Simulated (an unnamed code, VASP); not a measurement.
CdS in VASP and in the unnamed code

```
Cd S
1.0
     0.00000    2.81900    3.10090
     2.81900    0.00000    3.10090
     2.81900    2.81900    0.00000
Cd S
1 1
Direct
  0.00000 0.00000 0.00000
  0.75000 0.75000 0.75000
```

Alike in both runs: task single point; functional r2SCAN; k mesh 10 × 10 × 10; occupations gaussian, width 0.05 eV; no spin polarisation.

|  | VASP | unnamed code |
| --- | --- | --- |
| version | VASP 6.6.1 | unnamed code |
| potentials or method | VASP PAW PBE potentials, release 64 (Cd, S) | scalar-relativistic, plane waves, PAW |
| plane-wave cutoff (eV) | 520 | 500 |
| valence electrons in the cell | 18 | 26 |

```csv
,VASP,unnamed code,unnamed code less VASP
gap on the k mesh at the Fermi level (eV),1.48,1.48,+0.002
least direct gap on the mesh (eV),1.48,1.48,+0.002
pressure (GPa),2.0,1.6,-0.35
"traceless stress, the component that is largest in VASP (GPa)",-1.35,-1.38,-0.023
```

VASP's potentials were made for PBE, not for r2SCAN. The functional is the same, so the differences come from potentials, cutoffs and numerics. VASP's potentials hold 18 valence electrons a cell and the unnamed code's 26, so a difference there can come from the potentials and not from the codes.

How long it took:

|  | VASP | unnamed code |
| --- | --- | --- |
| wall time | not given | 19 s |
| run on | 1 core | 1 thread |
| processor | Intel Xeon 8259CL | Arm Neoverse V1 |
| launch command | `mpirun -np 1 vasp_std > vasp.out` | `dft run input.yaml --threads 1 --pin off --max-ram 2560MiB --backend cpu --events-out ev --progress --plain --runs-dir out` |

Each time is that of a single run on a shared host, so it is rough. A time includes anything else that the run computed. The unnamed code was a development build.
